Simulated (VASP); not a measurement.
# ScAl3 (Pm-3m) in VASP: notebook

Runs on ScAl3. Level: PBE. Tasks: single point.

Program: VASP 6.6.1. These are calculated values, not measurements. Logs are shortened: lines on timing, memory, paths and dates and some standing lists are left out, and cuts for length are marked.

## 1. The cell of the first run

It takes space group Pm-3m (No. 221, cubic). Conventional cell: a = 4.197 Å, b = 4.197 Å, c = 4.197 Å, α = 90.00°, β = 90.00°, γ = 90.00°. Within 3.9 Å of Sc (site symmetry m-3m) lie 12 Al at 2.97 Å. Al (site symmetry 4/mmm) has 4 Sc at 2.97 Å and 8 Al at 2.97 Å within 3.9 Å.

## 2. Single point, PBE (strained)

The input, INCAR:

```
SYSTEM = ScAl3
PREC = Accurate
ENCUT = 520
EDIFF = 1E-6
ISMEAR = 0
SIGMA = 0.1
LREAL = .FALSE.
LASPH = .TRUE.
NELM = 60
ALGO = Normal
ISIF = 2
LWAVE = .FALSE.
LCHARG = .TRUE.
GGA = PE
LELF = .TRUE.
LVHAR = .TRUE.
NBANDS = 18
```

The input, KPOINTS:

```
Automatic mesh
0
G
  10 10 10
  0 0 0
```

The input, POSCAR:

```
ScAl3
1.0
    4.1970327616      0.0000000000      0.0000000000
    0.0000000000      4.1970327616      0.0000000000
    0.0000000000      0.0000000000      4.1970327616
Sc Al
1 3
Direct
    0.0000000000      0.0000000000      0.0000000000
    0.5000000000      0.0000000000      0.5000000000
    0.0000000000      0.5000000000      0.5000000000
    0.5000000000      0.5000000000      0.0000000000
```

Potentials or basis: VASP PAW PBE potentials, release 64 (Sc_sv, Al).

Command:

```sh
$ cat potpaw_PBE.64/Sc_sv/POTCAR potpaw_PBE.64/Al/POTCAR > POTCAR
$ mpirun -np 1 vasp_std > vasp.out
```

OUTCAR:

```text
SYSTEM = ScAl3
   PREC = Accurate
   ENCUT = 520
   EDIFF = 1E-6
   ISMEAR = 0
   LREAL = .FALSE.
   LASPH = .TRUE.
   NELM = 60
   ISIF = 2
   GGA = PE

 ion  position               nearest neighbor table
   1  0.000  0.000  0.000-   2 2.97   3 2.97   4 2.97   2 2.97   3 2.97   3 2.97   4 2.97   3 2.97
                             2 2.97   4 2.97   2 2.97   4 2.97
   2  0.500  0.000  0.500-   1 2.97   3 2.97   4 2.97   1 2.97   4 2.97   3 2.97   4 2.97   4 2.97
                             1 2.97   3 2.97   1 2.97   3 2.97
   3  0.000  0.500  0.500-   1 2.97   2 2.97   4 2.97   1 2.97   4 2.97   1 2.97   2 2.97   1 2.97
                             2 2.97   4 2.97   4 2.97   2 2.97
   4  0.500  0.500  0.000-   1 2.97   2 2.97   3 2.97   2 2.97   3 2.97   1 2.97   2 2.97   2 2.97
                             1 2.97   3 2.97   3 2.97   1 2.97

  LATTYP: Found a simple cubic cell.
 ALAT       =     4.1970327616

  Lattice vectors:

 A1 = (   4.1970327616,   0.0000000000,   0.0000000000)
 A2 = (   0.0000000000,   4.1970327616,   0.0000000000)
 A3 = (   0.0000000000,   0.0000000000,   4.1970327616)

Analysis of symmetry for initial positions (statically):
=====================================================================
 Subroutine PRICEL returns:
 Original cell was already a primitive cell.

 Routine SETGRP: Setting up the symmetry group for a
 simple cubic supercell.

 Subroutine GETGRP returns: Found 48 space group operations
 (whereof 48 operations were pure point group operations)
 out of a pool of 48 trial point group operations.

The static configuration has the point symmetry O_h .

Analysis of symmetry for dynamics (positions and initial velocities):
=====================================================================
 Subroutine PRICEL returns:
 Original cell was already a primitive cell.

 Routine SETGRP: Setting up the symmetry group for a
 simple cubic supercell.

 Subroutine GETGRP returns: Found 48 space group operations
 (whereof 48 operations were pure point group operations)
 out of a pool of 48 trial point group operations.

The dynamic configuration has the point symmetry O_h .

 Subroutine INISYM returns: Found 48 space group operations
 (whereof 48 operations are pure point group operations),
 and found     1 'primitive' translations

----------------------------------------------------------------------------------------

                                     Primitive cell

  volume of cell :      73.9311

  direct lattice vectors                    reciprocal lattice vectors
     4.197032762  0.000000000  0.000000000     0.238263568  0.000000000  0.000000000
     0.000000000  4.197032762  0.000000000     0.000000000  0.238263568  0.000000000
     0.000000000  0.000000000  4.197032762     0.000000000  0.000000000  0.238263568

  length of vectors
     4.197032762  4.197032762  4.197032762     0.238263568  0.238263568  0.238263568

  position of ions in fractional coordinates (direct lattice)
     0.000000000  0.000000000  0.000000000
     0.500000000  0.000000000  0.500000000
     0.000000000  0.500000000  0.500000000
     0.500000000  0.500000000  0.000000000

  ion indices of the primitive-cell ions
   primitive index   ion index
                 1           1
                 2           2
                 3           3
                 4           4

----------------------------------------------------------------------------------------

 KPOINTS: Automatic mesh

Automatic generation of k-mesh.
 Grid dimensions read from file:
 generate k-points for:   10   10   10

 Generating k-lattice:

  Cartesian coordinates                     Fractional coordinates (reciprocal lattice)
     0.023826357  0.000000000  0.000000000     0.100000000  0.000000000  0.000000000
     0.000000000  0.023826357  0.000000000     0.000000000  0.100000000  0.000000000
     0.000000000  0.000000000  0.023826357     0.000000000  0.000000000  0.100000000

  Length of vectors
     0.023826357  0.023826357  0.023826357

  Shift w.r.t. Gamma in fractional coordinates (k-lattice)
     0.000000000  0.000000000  0.000000000

 Subroutine IBZKPT returns following result:
 ===========================================

 Found     56 irreducible k-points:

 Following reciprocal coordinates:
            Coordinates               Weight
  0.000000  0.000000  0.000000      1.000000
  0.100000  0.000000  0.000000      6.000000
  0.200000  0.000000  0.000000      6.000000
  0.300000  0.000000  0.000000      6.000000
  0.400000  0.000000  0.000000      6.000000
  0.500000  0.000000  0.000000      3.000000
[... 16 lines left out ...]
  0.200000  0.100000  0.100000     24.000000
  0.300000  0.100000  0.100000     24.000000
 [... further k-points ...]
   k-points           NKPTS =     56   k-points in BZ     NKDIM =     56   number of bands    NBANDS=     18
   number of dos      NEDOS =    301   number of ions     NIONS =      4
   total plane-waves  NPLWV =  32768
   dimension x,y,z NGX =    32 NGY =   32 NGZ =   32
   dimension x,y,z NGXF=    64 NGYF=   64 NGZF=   64
   ions per type =               1   3
   NGX,Y,Z   is equivalent  to a cutoff of  12.68, 12.68, 12.68 a.u.
   NGXF,Y,Z  is equivalent  to a cutoff of  25.35, 25.35, 25.35 a.u.
 SYSTEM =  ScAl3
   PREC   = accura    normal or accurate (medium, high low for compatibility)
   ISTART =      0    job   : 0-new  1-cont  2-samecut
   ICHARG =      2    charge: 1-file 2-atom 10-const
   ISPIN  =      1    spin polarized calculation?
   LNONCOLLINEAR =      F non collinear calculations
   LSORBIT =      F    spin-orbit coupling
   LASPH  =      T    aspherical Exc in radial PAW
   ENCUT  =  520.0 eV  38.22 Ry    6.18 a.u.   7.80  7.80  7.80*2*pi/ulx,y,z
   NELM   =     60;   NELMIN=  2; NELMDL= -5     # of ELM steps
   EDIFF  = 0.1E-05   stopping-criterion for ELM
   LREAL  =      F    real-space projection
   EDIFFG = 0.1E-04   stopping-criterion for IOM
   NSW    =      0    number of steps for IOM
   IBRION =     -1    ionic relax: 0-MD 1-quasi-New 2-CG
   NFREE  =      0    steps in history (QN), initial steepest desc. (CG)
   ISIF   =      2    stress and relaxation
   ISYM   =      2    0-nonsym 1-usesym 2-fastsym
   POTIM  = 0.5000    time-step for ionic-motion
   TEBEG  =    0.0;   TEEND  =   0.0 temperature during run
   PSTRESS=    0.0 pullay stress
   NELECT =      20.0000    total number of electrons
   NUPDOWN=      -1.0000    fix difference up-down
   EMIN   =  10.00;   EMAX   =-10.00  energy-range for DOS
   EFERMI =   0.00;   METHOD = LEGACY
   ISMEAR =     0;   SIGMA  =   0.10  broadening in eV -4-tet -1-fermi 0-gaus
   EFERMI_NEDOS =   21; number of points for ismear=-14 and -15
   IALGO  =     38    algorithm
   IMIX   =      4    mixing-type and parameters
     AMIX     =   0.40;   BMIX     =  1.00
     AMIX_MAG =   1.60;   BMIX_MAG =  1.00
  volume/ion in A,a.u.               =      18.48       124.73
  Fermi-wavevector in a.u.,A,eV,Ry     =   1.058788  2.000820 15.252576  1.121033
  Thomas-Fermi vector in A             =   2.194110
   LORBIT       =      0    0 simple, 1 ext, 2 COOP (PROOUT), +10 PAW based schemes
   GGA     = PE    functional components
   LHFCALC =     F    Hartree Fock is set to
   AEXX    =    0.0000 exact exchange contribution
   IVDW    =     0    specifies the selected vdW correction
   LEPSILON=     F    determine dielectric tensor
   LRPA    =     F    only Hartree local field effects (RPA)
 non-spin polarized calculation
 Gauss-broadening in eV      SIGMA  =   0.10
  energy-cutoff  :      520.00
  volume of cell :       73.93
 maximum number of plane-waves:      2008
 NGX is ok and might be reduce to    32

 number of electron      19.9999999 magnetization

 Free energy of the ion-electron system (eV)
  ---------------------------------------------------
  ext. energy  EPLUGINS =         0.00000000
  ---------------------------------------------------
  free energy    TOTEN  =       -19.22399645 eV

  energy without entropy =      -19.21578420  energy(sigma->0) =      -19.21989033

 E-fermi :   6.5846     XC(G=0): -10.1145

 val. band max:        6.5625526107   @ k =   0.2000   0.2000   0.1000
 cond. band min:       6.5950786573   @ k =   0.4000   0.1000   0.1000
 fundamental gap:      0.0325260466
 Fermi energy:         6.5845699753

 k-point     1 :       0.0000    0.0000    0.0000
  band No.  band energies     occupation
      1     -42.6693      2.00000
      2     -21.3443      2.00000
      3     -21.3443      2.00000
      4     -21.3443      2.00000
      5      -3.0406      2.00000
      6       4.0397      2.00000
[... 10 lines left out ...]
     17      11.5121      0.00000
     18      11.5121      0.00000

 k-point     2 :       0.1000    0.0000    0.0000
  band No.  band energies     occupation
      1     -42.6692      2.00000
      2     -21.3465      2.00000
      3     -21.3442      2.00000
      4     -21.3442      2.00000
      5      -2.9540      2.00000
      6       3.2785      2.00000
[... 10 lines left out ...]
     17      11.5720      0.00000
     18      11.5720      0.00000

 k-point     3 :       0.2000    0.0000    0.0000
  band No.  band energies     occupation
      1     -42.6690      2.00000
      2     -21.3520      2.00000
      3     -21.3437      2.00000
      4     -21.3437      2.00000
      5      -2.6966      2.00000
      6       2.1652      2.00000
[... 10 lines left out ...]
     17      11.4291      0.00000
     18      11.4291      0.00000

 k-point     4 :       0.3000    0.0000    0.0000
  band No.  band energies     occupation
      1     -42.6688      2.00000
      2     -21.3587      2.00000
      3     -21.3432      2.00000
      4     -21.3432      2.00000
      5      -2.2773      2.00000
      6       1.0759      2.00000
[... 10 lines left out ...]
     17      10.9091      0.00000
     18      11.8335      0.00000

 k-point     5 :       0.4000    0.0000    0.0000
  band No.  band energies     occupation
      1     -42.6685      2.00000
      2     -21.3642      2.00000
      3     -21.3428      2.00000
      4     -21.3428      2.00000
      5      -1.7237      2.00000
      6       0.1054      2.00000
[... 10 lines left out ...]
     17      10.4598      0.00000
     18      11.2961      0.00000

 k-point     6 :       0.5000    0.0000    0.0000
  band No.  band energies     occupation
      1     -42.6685      2.00000
      2     -21.3663      2.00000
      3     -21.3426      2.00000
      4     -21.3426      2.00000
      5      -1.2813      2.00000
      6      -0.4778      2.00000
[... 10 lines left out ...]
     17      10.2908      0.00000
     18      11.1657      0.00000

 k-point     7 :       0.1000    0.1000    0.0000
  band No.  band energies     occupation
      1     -42.6691      2.00000
      2     -21.3464      2.00000
      3     -21.3462      2.00000
      4     -21.3440      2.00000
      5      -2.8678      2.00000
      6       3.1975      2.00000
[... 10 lines left out ...]
     17      11.6618      0.00000
     18      11.8825      0.00000

 k-point     8 :       0.2000    0.1000    0.0000
  band No.  band energies     occupation
      1     -42.6689      2.00000
      2     -21.3518      2.00000
      3     -21.3458      2.00000
      4     -21.3436      2.00000
      5      -2.6118      2.00000
      6       2.2269      2.00000
[... 10 lines left out ...]
     17      11.4763      0.00000
     18      11.5868      0.00000
[... 229 lines left out ...]
     17      10.6619      0.00000
     18      11.8548      0.00000

 k-point    20 :       0.5000    0.4000    0.0000
  band No.  band energies     occupation
      1     -42.6678      2.00000
      2     -21.3637      2.00000
      3     -21.3614      2.00000
      4     -21.3411      2.00000
      5      -0.1982      2.00000
      6       0.7604      2.00000
[... 10 lines left out ...]
     17      10.9799      0.00000
     18      11.5558      0.00000

 k-point    21 :       0.5000    0.5000    0.0000
  band No.  band energies     occupation
      1     -42.6677      2.00000
      2     -21.3634      2.00000
      3     -21.3634      2.00000
      4     -21.3409      2.00000
      5       0.1271      2.00000
      6       1.0752      2.00000
[... 10 lines left out ...]
     17      11.2755      0.00000
     18      11.6168      0.00000

 k-point    22 :       0.1000    0.1000    0.1000
  band No.  band energies     occupation
      1     -42.6691      2.00000
      2     -21.3463      2.00000
      3     -21.3460      2.00000
      4     -21.3460      2.00000
      5      -2.7821      2.00000
      6       3.2586      2.00000
[... 10 lines left out ...]
     17      11.7316      0.00000
     18      11.8386      0.00000

 k-point    23 :       0.2000    0.1000    0.1000
  band No.  band energies     occupation
      1     -42.6688      2.00000
      2     -21.3516      2.00000
      3     -21.3457      2.00000
      4     -21.3455      2.00000
      5      -2.5275      2.00000
      6       2.2876      2.00000
[... 10 lines left out ...]
     17      11.2084      0.00000
     18      11.5664      0.00000

 k-point    24 :       0.3000    0.1000    0.1000
  band No.  band energies     occupation
      1     -42.6686      2.00000
      2     -21.3583      2.00000
      3     -21.3452      2.00000
      4     -21.3450      2.00000
      5      -2.1129      2.00000
      6       1.2209      2.00000
[... 10 lines left out ...]
     17      11.0319      0.00000
     18      11.7377      0.00000

 [... further k-points ...]
[... 5 lines left out ...]
  --------------------------------------------------------------------------------------
  -------------------------------------------------------------------------------------
  Total       -2.2941012     -2.2941012     -2.2941012      0.0000000     -0.0000000      0.0000000
  in kB      -49.7159878    -49.7159878    -49.7159878      0.0000000     -0.0000000      0.0000000
  external PRESSURE =     -49.7159878 kB  Pullay stress =       0.0000000 kB

 VOLUME and BASIS-vectors are now :
 -----------------------------------------------------------------------------
  energy-cutoff  :      520.00
  volume of cell :       73.93
      direct lattice vectors                 reciprocal lattice vectors
     4.197032762  0.000000000  0.000000000     0.238263568  0.000000000  0.000000000
     0.000000000  4.197032762  0.000000000     0.000000000  0.238263568  0.000000000
     0.000000000  0.000000000  4.197032762     0.000000000  0.000000000  0.238263568

 POSITION                                       TOTAL-FORCE (eV/Angst)
 -----------------------------------------------------------------------------------
      0.00000      0.00000      0.00000         0.000000      0.000000      0.000000
      2.09852      0.00000      2.09852         0.000000      0.000000      0.000000
      0.00000      2.09852      2.09852         0.000000      0.000000      0.000000
      2.09852      2.09852      0.00000         0.000000      0.000000      0.000000
 -----------------------------------------------------------------------------------
    total drift:                                0.000000      0.000000      0.000000

  FREE ENERGIE OF THE ION-ELECTRON SYSTEM (eV)
  ---------------------------------------------------
  free  energy   TOTEN  =       -19.2239964506 eV

  energy  without entropy=      -19.2157842038  energy(sigma->0) =      -19.21989033
```

Wall time 60 s (1 thread of AMD EPYC 7R13 (Zen 3), shared host); peak memory 0.17 GiB.

Results:

* Free energy: -19.2240 eV
* Pressure: -5.0 GPa
* Band gap on the k mesh: zero (bands 10 and 11 overlap by 3.65 eV)

Caveat: the cell differs from its parent crystal (strained); the cell stands under tension.

## 3. Single point, PBE (strained)

The input, INCAR:

```
PREC = Accurate ; ENCUT = 520
EDIFF = 1E-6 ; ISMEAR = 0
SIGMA = 0.1 ; LREAL = F
LASPH = T ; NELM = 80
ALGO = Normal ; ISIF = 2
LWAVE = F ; LCHARG = F
GGA = PE ; NBANDS = 18
```

The input, KPOINTS:

```
Automatic mesh
0
Gamma
  10 10 10
```

The input, POSCAR:

```
ScAl3
1.0
    4.2323514103      0.0000000000      0.0000000000
    0.0000000000      4.2323514103      0.0000000000
    0.0000000000      0.0000000000      4.2323514103
Sc Al
1 3
Direct
    0.0000000000      0.0000000000      0.0000000000
    0.5000000000      0.0000000000      0.5000000000
    0.0000000000      0.5000000000      0.5000000000
    0.5000000000      0.5000000000      0.0000000000
```

Potentials or basis: VASP PAW PBE potentials, release 64 (Sc_sv, Al).

Command:

```sh
$ cat potpaw_PBE.64/Sc_sv/POTCAR potpaw_PBE.64/Al/POTCAR > POTCAR
$ mpirun -np 1 vasp_std > vasp.out
```

Wall time 68 s (1 thread of AMD EPYC 7R13 (Zen 3), shared host); peak memory 0.18 GiB.

It converged, with:

| Property | Result |
| --- | --- |
| Free energy | -19.1569 eV |
| Pressure | -6.5 GPa |
| Band gap on the k mesh | zero (bands 10 and 11 overlap by 3.50 eV) |

Levels at points of the mesh, in eV from the Fermi level:
```
           k point  band 7  band 8  band 9  band 10  band 11  band 12  band 13  band 14
(0.00, 0.00, 0.00)   -2.52   -1.75   -1.75    -1.75     1.24     1.24     1.24     1.28
(0.50, 0.00, 0.00)   -1.56   -1.56   -1.27     0.31     0.88     0.88     1.37     1.51
(0.50, 0.50, 0.00)   -5.46   -4.10   -0.47    -0.47     1.19     1.26     1.86     2.23
(0.50, 0.50, 0.50)   -4.64   -4.10   -2.83    -2.83    -2.83     0.73     2.34     2.34
```

Caveat: the cell differs from its parent crystal (strained); the cell stands under tension.

The gap in the log of VASP goes by the Fermi energy; the results here count the filled bands.